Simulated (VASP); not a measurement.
Input of a VASP 6.6.1 run:

The input INCAR:

```
  ALGO = Fast
  EDIFF = 1E-8
  ENCUT = 520
  GGA = PS
  IBRION = 8
  ISIF = 2
  ISMEAR = 0
  LASPH = True
  LCHARG = True
  LREAL = False
  LWAVE = False
  NBANDS = 16
  NELM = 80
  NSW = 1
  PREC = Accurate
  SIGMA = 0.15
```

File KPOINTS:

```
k-points
0
Gamma
  10 10 10
```

The input POSCAR:

```
LaS
1.0
    3.5198956512      0.0000000000      0.0000000000
    0.0000000000      3.5198956512      0.0000000000
    0.0000000000      0.0000000000      3.5198956512
La S
1 1
Direct
    0.0000000000      0.0000000000      0.0000000000
    0.5000000000      0.5000000000      0.5000000000
```

Potentials or basis: VASP PAW PBE potentials, release 64 (La, S).

The run is started by

```console
$ cat potpaw_PBE.64/La/POTCAR potpaw_PBE.64/S/POTCAR > POTCAR
$ mpirun -np 1 vasp_std > vasp.out
```

**Question.** Estimate the highest phonon frequency at Γ, LO-TO splitting left out.

**Answer.** 194 cm⁻¹.

Phonon frequencies in cm⁻¹ (negative: imaginary):
| q point | frequencies |
| --- | --- |
| (0.000, 0.000, 0.000) | 0 0 0 194 194 194 |

Time and hardware: the PBEsol phonon run behind this needed 15 min of wall time on one MPI rank of virtual AMD Turin. The host was shared with other jobs.
